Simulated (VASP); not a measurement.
# NaP3 (Fm-3m) in VASP: further runs

The runs below take NaP3 through single point, with PBE.

Program: VASP 6.6.1. These are calculated values, not measurements. Logs are shortened: lines on timing, memory, paths and dates and some standing lists are left out, and cuts for length are marked.

**1. The cell of the first run**

The structure is cubic, space group Fm-3m (No. 225). Conventional cell: a = 6.433 Å, b = 6.433 Å, c = 6.433 Å, α = 90.00°, β = 90.00°, γ = 90.00°. Within 3.7 Å of Na (site symmetry m-3m) lie 14 P at 2.79 to 3.22 Å. P (site symmetry m-3m) has 8 P at 2.79 Å and 6 Na at 3.22 Å within 3.7 Å. P (site symmetry -43m) has 4 Na at 2.79 Å and 10 P at 2.79 to 3.22 Å within 3.7 Å.

**2. Single point, PBE**

File INCAR:

```
ALGO = Normal
EDIFF = 1E-6
ENCUT = 500
GGA = PE
GGA_COMPAT = False
ISIF = 2
ISMEAR = 0
LASPH = True
LCHARG = False
LREAL = False
LWAVE = False
NBANDS = 19
NELM = 120
PREC = Accurate
SIGMA = 0.1
```

File KPOINTS:

```
k-points
0
Gamma
  4 4 4
```

File POSCAR:

```
NaP3
1.0
    0.0000000000      3.2164764355      3.2164764355
    3.2164764355      0.0000000000      3.2164764355
    3.2164764355      3.2164764355      0.0000000000
Na P
1 3
Direct
    0.0000000000      0.0000000000      0.0000000000
    0.5000000000      0.5000000000      0.5000000000
    0.2500000000      0.2500000000      0.2500000000
    0.7500000000      0.7500000000      0.7500000000
```

Potentials or basis: VASP PAW PBE potentials, release 64 (Na_pv, P).

On the command line:

```console
$ cat potpaw_PBE.64/Na_pv/POTCAR potpaw_PBE.64/P/POTCAR > POTCAR
$ mpirun -np 1 vasp_std > vasp.out
```

OUTCAR:

```text
EDIFF = 1E-6
   ENCUT = 500
   GGA = PE
   ISIF = 2
   ISMEAR = 0
   LASPH = True
   LREAL = False
   NELM = 120
   PREC = Accurate

 ion  position               nearest neighbor table
   1  0.000  0.000  0.000-   4 2.79   4 2.79   4 2.79   3 2.79   3 2.79   3 2.79   4 2.79   3 2.79

   2  0.500  0.500  0.500-   3 2.79   3 2.79   3 2.79   4 2.79   4 2.79   4 2.79   4 2.79   3 2.79

   3  0.250  0.250  0.250-   1 2.79   1 2.79   1 2.79   2 2.79   2 2.79   2 2.79   2 2.79   1 2.79

   4  0.750  0.750  0.750-   2 2.79   2 2.79   2 2.79   1 2.79   1 2.79   1 2.79   2 2.79   1 2.79

  LATTYP: Found a face centered cubic cell.
 ALAT       =     6.4329528710

  Lattice vectors:

 A1 = (   0.0000000000,   3.2164764355,   3.2164764355)
 A2 = (   3.2164764355,   0.0000000000,   3.2164764355)
 A3 = (   3.2164764355,   3.2164764355,   0.0000000000)

Analysis of symmetry for initial positions (statically):
=====================================================================
 Subroutine PRICEL returns:
 Original cell was already a primitive cell.

 Routine SETGRP: Setting up the symmetry group for a
 face centered cubic supercell.

 Subroutine GETGRP returns: Found 48 space group operations
 (whereof 48 operations were pure point group operations)
 out of a pool of 48 trial point group operations.

The static configuration has the point symmetry O_h .

Analysis of symmetry for dynamics (positions and initial velocities):
=====================================================================
 Subroutine PRICEL returns:
 Original cell was already a primitive cell.

 Routine SETGRP: Setting up the symmetry group for a
 face centered cubic supercell.

 Subroutine GETGRP returns: Found 48 space group operations
 (whereof 48 operations were pure point group operations)
 out of a pool of 48 trial point group operations.

The dynamic configuration has the point symmetry O_h .

 Subroutine INISYM returns: Found 48 space group operations
 (whereof 48 operations are pure point group operations),
 and found     1 'primitive' translations

----------------------------------------------------------------------------------------

[... 75 lines left out ...]
   LSORBIT =      F    spin-orbit coupling
   LASPH  =      T    aspherical Exc in radial PAW
   ENCUT  =  500.0 eV  36.75 Ry    6.06 a.u.   8.29  8.29  8.29*2*pi/ulx,y,z
   NELM   =    120;   NELMIN=  2; NELMDL= -5     # of ELM steps
   EDIFF  = 0.1E-05   stopping-criterion for ELM
   LREAL  =      F    real-space projection
   EDIFFG = 0.1E-04   stopping-criterion for IOM
   NSW    =      0    number of steps for IOM
   IBRION =     -1    ionic relax: 0-MD 1-quasi-New 2-CG
   NFREE  =      0    steps in history (QN), initial steepest desc. (CG)
   ISIF   =      2    stress and relaxation
   ISYM   =      2    0-nonsym 1-usesym 2-fastsym
   POTIM  = 0.5000    time-step for ionic-motion
   TEBEG  =    0.0;   TEEND  =   0.0 temperature during run
   PSTRESS=    0.0 pullay stress
   NELECT =      22.0000    total number of electrons
   NUPDOWN=      -1.0000    fix difference up-down
   EMIN   =  10.00;   EMAX   =-10.00  energy-range for DOS
   EFERMI =   0.00;   METHOD = LEGACY
   ISMEAR =     0;   SIGMA  =   0.10  broadening in eV -4-tet -1-fermi 0-gaus
   EFERMI_NEDOS =   21; number of points for ismear=-14 and -15
   IALGO  =     38    algorithm
   IMIX   =      4    mixing-type and parameters
     AMIX     =   0.40;   BMIX     =  1.00
     AMIX_MAG =   1.60;   BMIX_MAG =  1.00
  volume/ion in A,a.u.               =      16.64       112.28
  Fermi-wavevector in a.u.,A,eV,Ry     =   1.131945  2.139066 17.433140  1.281300
  Thomas-Fermi vector in A             =   2.268645
   LORBIT       =      0    0 simple, 1 ext, 2 COOP (PROOUT), +10 PAW based schemes
   GGA     = PE    functional components
   LHFCALC =     F    Hartree Fock is set to
   AEXX    =    0.0000 exact exchange contribution
   IVDW    =     0    specifies the selected vdW correction
   LEPSILON=     F    determine dielectric tensor
   LRPA    =     F    only Hartree local field effects (RPA)
 non-spin polarized calculation
 Gauss-broadening in eV      SIGMA  =   0.10
  energy-cutoff  :      500.00
  volume of cell :       66.55
 maximum number of plane-waves:      1708
 NGX is ok and might be reduce to    36
   NGX = 17   NGY = 17   NGZ = 17

 number of electron      21.9999997 magnetization

 Free energy of the ion-electron system (eV)
  ---------------------------------------------------
  ext. energy  EPLUGINS =         0.00000000
  ---------------------------------------------------
  free energy    TOTEN  =       -15.30927059 eV

  energy without entropy =      -15.30577528  energy(sigma->0) =      -15.30752294

 E-fermi :   6.3323     XC(G=0): -10.3951

 val. band max:        6.2648077636   @ k =   0.2500   0.2500   0.0000
 cond. band min:       6.5303359699   @ k =   0.2500   0.0000   0.0000
 fundamental gap:      0.2655282063
 Fermi energy:         6.3322606774

 k-point     1 :       0.0000    0.0000    0.0000
  band No.  band energies     occupation
      1     -17.1618      2.00000
      2     -17.1618      2.00000
      3     -17.1618      2.00000
      4      -7.3026      2.00000
      5      -1.3456      2.00000
      6       0.1576      2.00000
[... 153 lines left out ...]
      6      -3.8823      2.00000
[... 11 lines left out ...]
     18      14.3561      0.00000
     19      14.3561      0.00000

------------------------ aborting loop because EDIFF is reached ----------------------------------------

  FORCE on cell =-STRESS in cart. coord.  units (eV):
  Direction    XX          YY          ZZ          XY          YZ          ZX
  --------------------------------------------------------------------------------------
  -------------------------------------------------------------------------------------
  Total       -0.1254252     -0.1254252     -0.1254252     -0.0000000     -0.0000000      0.0000000
  in kB       -3.0194255     -3.0194255     -3.0194255     -0.0000000     -0.0000000      0.0000000
  external PRESSURE =      -3.0194255 kB  Pullay stress =       0.0000000 kB

 VOLUME and BASIS-vectors are now :
 -----------------------------------------------------------------------------
  energy-cutoff  :      500.00
  volume of cell :       66.55
      direct lattice vectors                 reciprocal lattice vectors
     0.000000000  3.216476436  3.216476436    -0.155449608  0.155449608  0.155449608
     3.216476436  0.000000000  3.216476436     0.155449608 -0.155449608  0.155449608
     3.216476436  3.216476436  0.000000000     0.155449608  0.155449608 -0.155449608

 POSITION                                       TOTAL-FORCE (eV/Angst)
 -----------------------------------------------------------------------------------
      0.00000      0.00000      0.00000         0.000000      0.000000      0.000000
      3.21648      3.21648      3.21648         0.000000      0.000000      0.000000
      1.60824      1.60824      1.60824         0.000000      0.000000      0.000000
      4.82471      4.82471      4.82471        -0.000000     -0.000000     -0.000000
 -----------------------------------------------------------------------------------
    total drift:                               -0.000000      0.000000      0.000000

  FREE ENERGIE OF THE ION-ELECTRON SYSTEM (eV)
  ---------------------------------------------------
  free  energy   TOTEN  =       -15.3092705945 eV

  energy  without entropy=      -15.3057752774  energy(sigma->0) =      -15.30752294
```

Run time: 10 s. Hardware: 1 thread of Intel Xeon 8481C, shared host; peak memory 0.19 GiB.

Results:

| Item | Value |
| --- | --- |
| Free energy | -15.3093 eV |
| Pressure | -0.3 GPa |
| Band gap on the k mesh | zero (bands 11 and 12 overlap by 3.83 eV) |

Caveat: the k points lie up to 0.42 Å⁻¹ apart, too coarse for converged energies and pressures of a metal.

**3. Single point, PBE**

This run uses another cell than the first one, of 16.86 Å³/atom.

File INCAR:

```
ALGO = Normal ; EDIFF = 1E-6
ENCUT = 500 ; GGA = PE
GGA_COMPAT = False ; ISIF = 2
ISMEAR = 0 ; LASPH = True
LCHARG = True ; LELF = True
LREAL = False ; LVHAR = True
LWAVE = False ; NBANDS = 19
NELM = 120 ; PREC = Accurate
SIGMA = 0.1
```

File KPOINTS:

```
k-points
0
Gamma
  6 6 6
```

File POSCAR:

```
NaP3
1.0
    0.0000000000      3.2305024268      3.2305024268
    3.2305024268      0.0000000000      3.2305024268
    3.2305024268      3.2305024268      0.0000000000
Na P
1 3
Direct
    0.0000000000      0.0000000000      0.0000000000
    0.5000000000      0.5000000000      0.5000000000
    0.2500000000      0.2500000000      0.2500000000
    0.7500000000      0.7500000000      0.7500000000
```

Potentials or basis: VASP PAW PBE potentials, release 64 (Na_pv, P).

On the command line:

```console
$ cat potpaw_PBE.64/Na_pv/POTCAR potpaw_PBE.64/P/POTCAR > POTCAR
$ mpirun -np 1 vasp_std > vasp.out
```

OUTCAR:

```text
EDIFF = 1E-6
   ENCUT = 500
   GGA = PE
   ISIF = 2
   ISMEAR = 0
   LASPH = True
   LREAL = False
   NELM = 120
   PREC = Accurate

 ion  position               nearest neighbor table
   1  0.000  0.000  0.000-   4 2.80   4 2.80   4 2.80   3 2.80   3 2.80   3 2.80   4 2.80   3 2.80

   2  0.500  0.500  0.500-   3 2.80   3 2.80   3 2.80   4 2.80   4 2.80   4 2.80   4 2.80   3 2.80

   3  0.250  0.250  0.250-   1 2.80   1 2.80   1 2.80   2 2.80   2 2.80   2 2.80   2 2.80   1 2.80

   4  0.750  0.750  0.750-   2 2.80   2 2.80   2 2.80   1 2.80   1 2.80   1 2.80   2 2.80   1 2.80

  LATTYP: Found a face centered cubic cell.
 ALAT       =     6.4610048536

  Lattice vectors:

 A1 = (   0.0000000000,   3.2305024268,   3.2305024268)
 A2 = (   3.2305024268,   0.0000000000,   3.2305024268)
 A3 = (   3.2305024268,   3.2305024268,   0.0000000000)

Analysis of symmetry for initial positions (statically):
=====================================================================
 Subroutine PRICEL returns:
[... 164 lines left out ...]

  energy without entropy =      -15.26087394  energy(sigma->0) =      -15.26233053

 E-fermi :   6.3471     XC(G=0): -10.3361

 val. band max:        6.0884711669   @ k =   0.5000   0.1667   0.0000
 cond. band min:       6.3748977328   @ k =   0.1667   0.1667   0.0000
 fundamental gap:      0.2864265659
 Fermi energy:         6.3471353077

 k-point     1 :       0.0000    0.0000    0.0000
  band No.  band energies     occupation
      1     -17.2900      2.00000
      2     -17.2900      2.00000
      3     -17.2900      2.00000
      4      -7.3471      2.00000
      5      -1.4817      2.00000
      6      -0.0519      2.00000
[... 329 lines left out ...]
      6      -3.5341      2.00000
[... 11 lines left out ...]
     18      14.1903      0.00000
     19      14.2601      0.00000

------------------------ aborting loop because EDIFF is reached ----------------------------------------

  FORCE on cell =-STRESS in cart. coord.  units (eV):
  Direction    XX          YY          ZZ          XY          YZ          ZX
  --------------------------------------------------------------------------------------
  -------------------------------------------------------------------------------------
  Total       -0.0377288     -0.0377288     -0.0377288      0.0000000      0.0000000      0.0000000
  in kB       -0.8964855     -0.8964855     -0.8964855      0.0000000      0.0000000      0.0000000
  external PRESSURE =      -0.8964855 kB  Pullay stress =       0.0000000 kB

 VOLUME and BASIS-vectors are now :
 -----------------------------------------------------------------------------
  energy-cutoff  :      500.00
  volume of cell :       67.43
      direct lattice vectors                 reciprocal lattice vectors
     0.000000000  3.230502427  3.230502427    -0.154774686  0.154774686  0.154774686
     3.230502427  0.000000000  3.230502427     0.154774686 -0.154774686  0.154774686
     3.230502427  3.230502427  0.000000000     0.154774686  0.154774686 -0.154774686

 POSITION                                       TOTAL-FORCE (eV/Angst)
 -----------------------------------------------------------------------------------
      0.00000      0.00000      0.00000        -0.000000      0.000000     -0.000000
      3.23050      3.23050      3.23050        -0.000000      0.000000      0.000000
      1.61525      1.61525      1.61525         0.000000      0.000000      0.000000
      4.84575      4.84575      4.84575        -0.000000     -0.000000     -0.000000
 -----------------------------------------------------------------------------------
    total drift:                               -0.000000      0.000000      0.000000

  FREE ENERGIE OF THE ION-ELECTRON SYSTEM (eV)
  ---------------------------------------------------
  free  energy   TOTEN  =       -15.2637871267 eV

  energy  without entropy=      -15.2608739396  energy(sigma->0) =      -15.26233053
```

stdout:

```text
POSCAR found type information on POSCAR NaP
 POSCAR found :  2 types and       4 ions
 scaLAPACK will be used
 LDA part: xc-table for (Slater+PW92), standard interpolation
 POSCAR, INCAR and KPOINTS ok, starting setup
 FFT: planning ... GRIDC
 FFT: planning ... GRID_SOFT
 FFT: planning ... GRID
 WAVECAR not read
 entering main loop
```

Wall time 32 s (1 thread of Intel Xeon 8481C, shared host); peak memory 0.19 GiB.

What came out:

```yaml
Free_energy: -15.2638 eV
Pressure: -0.1 GPa
Band_gap_on_the_k_mesh: zero (bands 11 and 12 overlap by 4.01 eV)
```

Levels at points of the mesh, in eV from the Fermi level:
| k point | band 8 | band 9 | band 10 | band 11 | band 12 | band 13 | band 14 | band 15 |
| --- | --- | --- | --- | --- | --- | --- | --- | --- |
| (0.00, 0.00, 0.00) | -2.99 | -2.99 | -2.78 | -2.78 | -2.78 | 1.34 | 1.34 | 1.34 |
| (0.50, 0.00, 0.00) | -4.13 | -2.59 | -2.10 | -2.10 | 0.73 | 2.21 | 2.21 | 2.87 |
| (0.50, 0.50, 0.00) | -5.44 | -2.96 | 0.81 | 1.02 | 1.02 | 2.15 | 2.73 | 2.73 |

**4. Single point, PBE**

This run uses another cell than the first one, of 16.81 Å³/atom.

File INCAR:

```
PREC     = Accurate       # precision mode
ENCUT    = 500            # plane-wave cutoff, eV
EDIFF    = 1E-6           # SCF threshold, eV
ISMEAR   = 0              # smearing method
SIGMA    = 0.1            # smearing width, eV
LREAL    = F              # projectors in reciprocal space
LASPH    = T              # aspherical terms in the spheres
NELM     = 120            # most SCF steps
ALGO     = Normal         # electronic algorithm
ISIF     = 2              # what is computed and relaxed
LWAVE    = F              # write WAVECAR
LCHARG   = T              # write CHGCAR
GGA      = PE             # functional
LELF     = T              # ELF
LVHAR    = T            
NBANDS   = 19             # bands
GGA_COMPAT= F
```

File KPOINTS:

```
regular mesh
0
Gamma
  12 12 12
```

File POSCAR:

```
NaP3
1.0
    0.0000000000      3.2274410477      3.2274410477
    3.2274410477      0.0000000000      3.2274410477
    3.2274410477      3.2274410477      0.0000000000
Na P
1 3
Direct
    0.0000000000      0.0000000000      0.0000000000
    0.5000000000      0.5000000000      0.5000000000
    0.2500000000      0.2500000000      0.2500000000
    0.7500000000      0.7500000000      0.7500000000
```

On the command line:

```console
$ cat potpaw_PBE.64/Na_pv/POTCAR potpaw_PBE.64/P/POTCAR > POTCAR
$ mpirun -np 1 vasp_std > vasp.out
```

It took 1.8 min on 1 thread of Intel Xeon (Emerald Rapids), shared host; peak memory 0.23 GiB.

The run converged. Its results:

```yaml
Free_energy: -15.2457 eV
Pressure: 0.0 GPa
Band_gap_on_the_k_mesh: zero (bands 11 and 12 overlap by 4.01 eV)
```

Levels at points of the mesh, in eV from the Fermi level:
```tsv
k point	band 9	band 10	band 11	band 12	band 13	band 14
(0.00, 0.00, 0.00)	-3.01	-2.80	-2.80	-2.80	1.32	1.32
(0.50, 0.00, 0.00)	-2.60	-2.12	-2.12	0.72	2.20	2.20
(0.50, 0.50, 0.00)	-2.98	0.82	1.01	1.01	2.14	2.73
```

**5. The runs side by side**

```tsv
cell	k mesh	gap on the mesh (eV)	pressure (GPa)
a = 4.549 Å, angles 60.0°, 4 atoms	4 × 4 × 4	none	-0.3
a = 4.569 Å, angles 60.0°, 4 atoms	6 × 6 × 6	none	-0.1
a = 4.564 Å, angles 60.0°, 4 atoms	12 × 12 × 12	none	0.0
```

Alike in all rows: task single point; level PBE; potentials or basis VASP PAW PBE potentials, release 64 (Na_pv, P); no spin polarisation; cutoff (eV) 500; smearing gaussian 0.1 eV.

Caveats: some runs use coarse meshes.

Absolute energies hang on the potentials; compare differences alone.

The gap in the log of VASP goes by the Fermi energy; the results here count the filled bands.